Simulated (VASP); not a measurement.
In7GaP8, 16 atoms in the cell. The typed cell holds 16 atoms: a = 11.651 Å, b = 5.825 Å, c = 5.825 Å, α = 90.00°, β = 90.00°, γ = 90.00°. 

| Property | Result |
| --- | --- |
| Program | VASP 6.6.1 |
| Task | single point |
| Functional | PBEsol |
| Potentials or basis | VASP PAW PBE potentials, release 64 (In_d, P, Ga_d) |
| Cutoff | 520 eV |
| k mesh | 2 × 2 × 2, shifted |
| Occupations | fermi-dirac, width 0.05 eV |
| Spin | no spin polarisation |
| Dipole correction | no |
| Charge | -2 |
| Further INCAR settings | LREAL = Auto; ALGO = Normal; EDIFF = 1e-07; NBANDS = 86; NELECT = 146.0 |

Potentials or basis: VASP PAW PBE potentials, release 64 (In_d, P, Ga_d).

The run is started by

```bash
$ cat potpaw_PBE.64/In_d/POTCAR potpaw_PBE.64/P/POTCAR potpaw_PBE.64/Ga_d/POTCAR > POTCAR
$ mpirun -np 1 vasp_std > vasp.out
```

Hardware: 1 thread of Intel(R) Xeon(R) Platinum 8488C (Sapphire Rapids), on a shared host.

How long does it take, and how much memory?

Wall time 4 min on 1 thread of Intel(R) Xeon(R) Platinum 8488C (Sapphire Rapids), on a shared host, peak memory 0.49 GiB. Counts: scf iterations 18, k points 4.
